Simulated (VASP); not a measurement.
Here is a VASP 6.6.1 calculation.

The input INCAR:

```
SYSTEM = H
PREC = Accurate ; ENCUT = 400
EDIFF = 1E-6 ; ISMEAR = 0
SIGMA = 0.01 ; LREAL = .False.
LASPH = .True. ; NELM = 120
ALGO = Normal ; ISIF = 2
LWAVE = .False. ; LCHARG = .False.
GGA = PE ; IVDW = 12
NBANDS = 8 ; GGA_COMPAT = .False.
NELMDL = -8
```

The input KPOINTS:

```
regular mesh
0
Gamma
  1 1 1
  0 0 0
```

The input POSCAR:

```
H
1.0
   11.0000000000      0.0000000000      0.0000000000
    0.0000000000     11.5000000000      0.0000000000
    0.0000000000      0.0000000000     12.0000000000
H
2
Direct
    0.5000000000      0.5000000000      0.4687382203
    0.5000000000      0.5000000000      0.5312617797
```

Potentials or basis: VASP PAW PBE potentials, release 64 (H).

Launch:

```sh
$ cat potpaw_PBE.64/H/POTCAR > POTCAR
$ mpirun -np 1 vasp_gam > vasp.out
```

Q: Estimate the gap between the frontier levels.

A: 10.17 eV.

Q: What does it give for the dispersion energy per atom?

A: -0.001 eV.

Q: What does it give for the largest force?

A: 0.013 eV/Å.

Forces in eV/Å, atoms in the order of the input:
```
H    0.000  0.000 -0.013
H    0.000  0.000  0.013
```

The PBE+D3(BJ) single point behind this (2 atoms in its input) took 53 s on one MPI rank of Intel Xeon 8481C. The host was shared with other jobs.
